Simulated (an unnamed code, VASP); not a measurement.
## Two plane-wave programs on MgS5

INCAR

```
  PREC = Accurate
  ENCUT = 600
  EDIFF = 1E-6
  ISMEAR = 0
  SIGMA = 0.1
  LREAL = F
  LASPH = T
  NELM = 80
  ALGO = Normal
  ISIF = 3
  LWAVE = F
  LCHARG = F
  GGA = PE
  IBRION = 2
  NSW = 90
  EDIFFG = -0.04
```

Contents of KPOINTS:

```
Automatic mesh
0
Gamma
  6 6 2
```

Contents of POSCAR:

```
MgS5
1.0
    4.5721736200      0.0000000000      0.0000000000
   -2.2860868100      3.9596185100      0.0000000000
    0.0000000000      0.0000000000      7.6938254700
Mg S
1 5
Direct
    0.0000000000      0.0000000000      0.5000000000
    0.5000000000      0.0000000000      0.0000000000
    0.0000000000      0.5000000000      0.0000000000
    0.5000000000      0.5000000000      0.0000000000
    0.0000000000      0.0000000000      0.8080122800
    0.0000000000      0.0000000000      0.1919877200
```

Input for the unnamed code:

```yaml
crystal:
  lattice:
    - [4.57217362, 0.0, 0.0]
    - [-2.28608681, 3.95961851, 0.0]
    - [0.0, 0.0, 7.69382547]
  atoms:
    - { symbol: Mg, position: [0.0, 0.0, 0.5] }
    - { symbol: S, position: [0.5, 0.0, 0.0] }
    - { symbol: S, position: [0.0, 0.5, 0.0] }
    - { symbol: S, position: [0.5, 0.5, 0.0] }
    - { symbol: S, position: [0.0, 0.0, 0.80801228] }
    - { symbol: S, position: [0.0, 0.0, 0.19198772] }
basis:
  ecutwfc: 420
kpoints:
  mp_grid: { grid: [6, 6, 2] }
hamiltonian:
  xc: pbe
scf:
  occupations: { method: gaussian, width: 0.1 }
  lower_state_search: "off"
output:
  forces: true
  stress: true
  eigenvalues: true
relax:
  adjacent_minimum: "off"
  f_tol: 0.04
  max_steps: 70
  cell: { stress_tol: 0.4 }
```

Alike in both runs: task relaxation of cell and atoms; functional PBE; k mesh 6 × 6 × 2; occupations gaussian, width 0.1 eV; no spin polarisation.

|  | VASP | unnamed code |
| --- | --- | --- |
| version | VASP 6.6.1 | unnamed code |
| potentials or method | VASP PAW PBE potentials, release 64 (Mg, S), cutoff 600 eV | scalar-relativistic, plane waves, PAW |
| valence electrons in the cell | 32 | 40 |

|  | VASP | unnamed code | unnamed code less VASP |
| --- | --- | --- | --- |
| gap on the k mesh at the Fermi level, each at its own relaxed structure (eV) | none | none | - |
| relaxed volume (Å³/atom) | 29.56 | 29.46 | -0.100 |
| relaxed cell length with the largest relative difference (Å) | 9.193 | 9.166 | -0.0264 |

A gap of «none» marks a metal or a gap that the smearing closes. VASP's potentials hold 32 valence electrons a cell and the unnamed code's 40, so a difference there can come from the potentials and not from the codes.

The k mesh is coarse, so the values compare programs but aren't converged. Noted on VASP's run: the volume moved by over 15 %.

Cost of the runs:

|  | unnamed code | VASP |
| --- | --- | --- |
| wall time | 25 s | not given |
| run on | 1 thread | 1 core |
| processor | Arm Neoverse V1 | Intel Xeon 6975P-C |
| launch command | `dft run input.yaml --threads 1 --pin off --max-ram 2560MiB --backend cpu --events-out ev --progress --plain --runs-dir out` | `mpirun -np 1 vasp_std > vasp.out` |

Each time is that of a single run on a shared host, so it is rough. The unnamed code's time covers its whole relaxation, of 7 steps. The unnamed code was a development build. These times show the scale of the cost.
